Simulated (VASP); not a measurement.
# ZnCu2SnSe4 (I-42m) in VASP: notebook, part 2 of 2

VASP 6.6.1.

### Step 3. Single point, PBEsol

This run uses another cell than the first one, of 22.66 Å³/atom.

INCAR reads:

```
  PREC = Accurate
  ENCUT = 520
  EDIFF = 1E-6
  ISMEAR = -1
  SIGMA = 0.1
  LREAL = False
  LASPH = True
  NELM = 60
  ALGO = Normal
  ISIF = 2
  LWAVE = False
  LCHARG = False
  GGA = PS
  NBANDS = 46
```

KPOINTS reads:

```
regular mesh
0
Gamma
  7 7 7
```

POSCAR reads:

```
ZnCu2SnSe4
1.0
   -2.8295964069      2.8295964069      5.6596905525
    2.8295964069     -2.8295964069      5.6596905525
    2.8295964069      2.8295964069     -5.6596905525
Zn Cu Sn Se
1 2 1 4
Direct
    0.0000000000      0.0000000000      0.0000000000
    0.7500000000      0.2500000000      0.5000000000
    0.2500000000      0.7500000000      0.5000000000
    0.5000000000      0.5000000000      0.0000000000
    0.6247078962      0.6247078962      0.5217823429
    0.3752921038      0.8970744467      0.0000000000
    0.1029255533      0.1029255533      0.4782176571
    0.8970744467      0.3752921038      0.0000000000
```

Potentials or basis: VASP PAW PBE potentials, release 64 (Zn, Cu, Sn_d, Se).

Command:

```bash
> cat potpaw_PBE.64/Zn/POTCAR potpaw_PBE.64/Cu/POTCAR potpaw_PBE.64/Sn_d/POTCAR potpaw_PBE.64/Se/POTCAR > POTCAR
> mpirun -np 1 vasp_std > vasp.out
```

OUTCAR:

```text
PREC = Accurate
   ENCUT = 520
   EDIFF = 1E-6
   ISMEAR = -1
   LREAL = False
   LASPH = True
   NELM = 60
   ISIF = 2
   GGA = PS

 ion  position               nearest neighbor table
   1  0.000  0.000  0.000-   5 2.46   6 2.46   7 2.46   8 2.46
   2  0.750  0.250  0.500-   5 2.38   8 2.38   7 2.38   6 2.38
   3  0.250  0.750  0.500-   5 2.38   6 2.38   7 2.38   8 2.38
   4  0.500  0.500  0.000-   5 2.60   6 2.60   8 2.60   7 2.60
   5  0.625  0.625  0.522-   2 2.38   3 2.38   1 2.46   4 2.60
   6  0.375  0.897  0.000-   3 2.38   2 2.38   1 2.46   4 2.60
   7  0.103  0.103  0.478-   2 2.38   3 2.38   1 2.46   4 2.60
   8  0.897  0.375  0.000-   2 2.38   3 2.38   1 2.46   4 2.60

  LATTYP: Found a body centered tetragonal cell.
 ALAT       =     5.6591928138
 C/A-ratio  =     2.0001759045

  Lattice vectors:

 A1 = (  -2.8295964069,   2.8295964069,   5.6596905525)
 A2 = (   2.8295964069,  -2.8295964069,   5.6596905525)
 A3 = (   2.8295964069,   2.8295964069,  -5.6596905525)

Analysis of symmetry for initial positions (statically):
=====================================================================
 Subroutine PRICEL returns:
 Original cell was already a primitive cell.

 Routine SETGRP: Setting up the symmetry group for a
 body centered tetragonal supercell.

 Subroutine GETGRP returns: Found  8 space group operations
 (whereof  8 operations were pure point group operations)
 out of a pool of 16 trial point group operations.

The static configuration has the point symmetry D_2d.

Analysis of symmetry for dynamics (positions and initial velocities):
=====================================================================
 Subroutine PRICEL returns:
 Original cell was already a primitive cell.

 Routine SETGRP: Setting up the symmetry group for a
 body centered tetragonal supercell.

 Subroutine GETGRP returns: Found  8 space group operations
 (whereof  8 operations were pure point group operations)
 out of a pool of 16 trial point group operations.

The dynamic configuration has the point symmetry D_2d.

 Subroutine INISYM returns: Found  8 space group operations
 (whereof  8 operations are pure point group operations),
 and found     1 'primitive' translations

----------------------------------------------------------------------------------------

                                     Primitive cell

  volume of cell :     181.2599

  direct lattice vectors                    reciprocal lattice vectors
    -2.829596407  2.829596407  5.659690552     0.000000000  0.176703645  0.088344053
     2.829596407 -2.829596407  5.659690552     0.176703645  0.000000000  0.088344053
     2.829596407  2.829596407 -5.659690552     0.176703645  0.176703645  0.000000000

  length of vectors
     6.931473783  6.931473783  6.931473783     0.197557207  0.197557207  0.249896692

  position of ions in fractional coordinates (direct lattice)
     0.000000000  0.000000000  0.000000000
     0.750000000  0.250000000  0.500000000
     0.250000000  0.750000000  0.500000000
     0.500000000  0.500000000  0.000000000
     0.624707896  0.624707896  0.521782343
     0.375292104  0.897074447  0.000000000
     0.102925553  0.102925553  0.478217657
     0.897074447  0.375292104  0.000000000

  ion indices of the primitive-cell ions
[... 43 lines left out ...]
  0.285714  0.142857 -0.000000     16.000000
[... 16 lines left out ...]
 -0.142857  0.285714  0.142857      8.000000
 -0.428571  0.428571  0.142857      8.000000
 [... further k-points ...]
   k-points           NKPTS =     40   k-points in BZ     NKDIM =     40   number of bands    NBANDS=     46
   number of dos      NEDOS =    301   number of ions     NIONS =      8
   total plane-waves  NPLWV = 157464
   dimension x,y,z NGX =    54 NGY =   54 NGZ =   54
   dimension x,y,z NGXF=   108 NGYF=  108 NGZF=  108
   ions per type =               1   2   1   4
   NGX,Y,Z   is equivalent  to a cutoff of  12.95, 12.95, 12.95 a.u.
   NGXF,Y,Z  is equivalent  to a cutoff of  25.90, 25.90, 25.90 a.u.
 SYSTEM =  unknown system
   PREC   = accura    normal or accurate (medium, high low for compatibility)
   ISTART =      0    job   : 0-new  1-cont  2-samecut
   ICHARG =      2    charge: 1-file 2-atom 10-const
   ISPIN  =      1    spin polarized calculation?
   LNONCOLLINEAR =      F non collinear calculations
   LSORBIT =      F    spin-orbit coupling
   LASPH  =      T    aspherical Exc in radial PAW
   ENCUT  =  520.0 eV  38.22 Ry    6.18 a.u.  12.89 12.89 12.89*2*pi/ulx,y,z
   NELM   =     60;   NELMIN=  2; NELMDL= -5     # of ELM steps
   EDIFF  = 0.1E-05   stopping-criterion for ELM
   LREAL  =      F    real-space projection
   EDIFFG = 0.1E-04   stopping-criterion for IOM
   NSW    =      0    number of steps for IOM
   IBRION =     -1    ionic relax: 0-MD 1-quasi-New 2-CG
   NFREE  =      0    steps in history (QN), initial steepest desc. (CG)
   ISIF   =      2    stress and relaxation
   ISYM   =      2    0-nonsym 1-usesym 2-fastsym
   POTIM  = 0.5000    time-step for ionic-motion
   TEBEG  =    0.0;   TEEND  =   0.0 temperature during run
   PSTRESS=    0.0 pullay stress
   NELECT =      72.0000    total number of electrons
   NUPDOWN=      -1.0000    fix difference up-down
   EMIN   =  10.00;   EMAX   =-10.00  energy-range for DOS
   EFERMI =   0.00;   METHOD = LEGACY
   ISMEAR =    -1;   SIGMA  =   0.10  broadening in eV -4-tet -1-fermi 0-gaus
   EFERMI_NEDOS =   21; number of points for ismear=-14 and -15
   IALGO  =     38    algorithm
   IMIX   =      4    mixing-type and parameters
     AMIX     =   0.40;   BMIX     =  1.00
     AMIX_MAG =   1.60;   BMIX_MAG =  1.00
  volume/ion in A,a.u.               =      22.66       152.90
  Fermi-wavevector in a.u.,A,eV,Ry     =   1.203423  2.274140 19.704335  1.448228
  Thomas-Fermi vector in A             =   2.339177
   LORBIT       =      0    0 simple, 1 ext, 2 COOP (PROOUT), +10 PAW based schemes
   GGA     = PS    functional components
   LHFCALC =     F    Hartree Fock is set to
   AEXX    =    0.0000 exact exchange contribution
   IVDW    =     0    specifies the selected vdW correction
   LEPSILON=     F    determine dielectric tensor
   LRPA    =     F    only Hartree local field effects (RPA)
 non-spin polarized calculation
  energy-cutoff  :      520.00
  volume of cell :      181.26
 maximum number of plane-waves:      4909
 NGX is ok and might be reduce to    54

 number of electron      72.0000023 magnetization

 Free energy of the ion-electron system (eV)
  ---------------------------------------------------
  ext. energy  EPLUGINS =         0.00000000
  ---------------------------------------------------
  free energy    TOTEN  =       -32.77616804 eV

  energy without entropy =      -32.75392801  energy(sigma->0) =      -32.76504802

 E-fermi :   4.1241     XC(G=0):  -9.7508

 val. band max:        4.0505546404   @ k =   0.0000   0.0000   0.0000
 cond. band min:       4.2070968952   @ k =   0.4286   0.4286   0.0000
 fundamental gap:      0.1565422548
 Fermi energy:         4.1241483694

 k-point     1 :       0.0000    0.0000    0.0000
  band No.  band energies     occupation
      1     -18.1334      2.00000
      2     -18.1334      2.00000
      3     -18.1219      2.00000
      4     -18.0797      2.00000
      5     -18.0676      2.00000
      6     -10.4575      2.00000
[... 1165 lines left out ...]
     45       9.3603      0.00000
     46       9.5252      0.00000

 [... further k-points ...]

------------------------ aborting loop because EDIFF is reached ----------------------------------------

  FORCE on cell =-STRESS in cart. coord.  units (eV):
  Direction    XX          YY          ZZ          XY          YZ          ZX
  --------------------------------------------------------------------------------------
  -------------------------------------------------------------------------------------
  Total        0.3863022      0.3863022      0.3273576      0.0000000      0.0000000     -0.0000000
  in kB        3.4145702      3.4145702      2.8935526      0.0000000      0.0000000     -0.0000000
  external PRESSURE =       3.2408977 kB  Pullay stress =       0.0000000 kB

 VOLUME and BASIS-vectors are now :
 -----------------------------------------------------------------------------
  energy-cutoff  :      520.00
  volume of cell :      181.26
      direct lattice vectors                 reciprocal lattice vectors
    -2.829596407  2.829596407  5.659690552     0.000000000  0.176703645  0.088344053
     2.829596407 -2.829596407  5.659690552     0.176703645  0.000000000  0.088344053
     2.829596407  2.829596407 -5.659690552     0.176703645  0.176703645  0.000000000

 POSITION                                       TOTAL-FORCE (eV/Angst)
 -----------------------------------------------------------------------------------
      0.00000      0.00000      0.00000         0.000000     -0.000000      0.000000
      0.00000      2.82960      2.82985         0.000000     -0.000000      0.000000
      2.82960      0.00000      2.82985         0.000000     -0.000000      0.000000
      0.00000      0.00000      5.65969         0.000000     -0.000000     -0.000000
      1.47643      1.47643      4.11818        -0.009435     -0.009435      0.010917
      1.47643     -1.47643      7.20120        -0.009435      0.009435     -0.010917
      1.35316      1.35316     -1.54151         0.009435      0.009435      0.010917
     -1.47643      1.47643      7.20120         0.009435     -0.009435     -0.010917
 -----------------------------------------------------------------------------------
    total drift:                               -0.000002     -0.000002      0.000001

  FREE ENERGIE OF THE ION-ELECTRON SYSTEM (eV)
  ---------------------------------------------------
  free  energy   TOTEN  =       -32.7761680415 eV

  energy  without entropy=      -32.7539280078  energy(sigma->0) =      -32.76504802
```

Wall time 8 min (1 thread of Intel Xeon Platinum 8488C (Sapphire Rapids), shared host); peak memory 0.61 GiB.

Results:

| Item | Value |
| --- | --- |
| Free energy | -32.7762 eV |
| Pressure | 0.3 GPa |
| Largest force | 0.017 eV/Å |
| Band gap on the k mesh | zero (filled and empty bands touch) |

Forces in eV/Å, atoms in the order of the input:
```
Zn   0.000  0.000  0.000
Cu   0.000  0.000  0.000
Cu   0.000  0.000  0.000
Sn   0.000  0.000  0.000
Se  -0.009 -0.009  0.011
Se  -0.009  0.009 -0.011
Se   0.009  0.009  0.011
Se   0.009 -0.009 -0.011
```

Levels at points of the mesh, in eV from the Fermi level:
| k point | band 34 | band 35 | band 36 | band 37 | band 38 | band 39 |
| --- | --- | --- | --- | --- | --- | --- |
| (0.00, 0.00, 0.00) | -0.48 | -0.13 | -0.07 | -0.07 | 1.45 | 2.49 |

Caveat: semilocal functionals underestimate gaps, and a narrow one can read as zero; the PAW data sets were made with another functional, which shifts forces and pressure a little; spin-orbit coupling is left out, which moves the levels of the heavy elements. With open d or f shells a metallic result of PBEsol can be an artefact of self-interaction; +U or a hybrid may open a gap.

The gap in the log of VASP goes by the Fermi energy; the results here count the filled bands.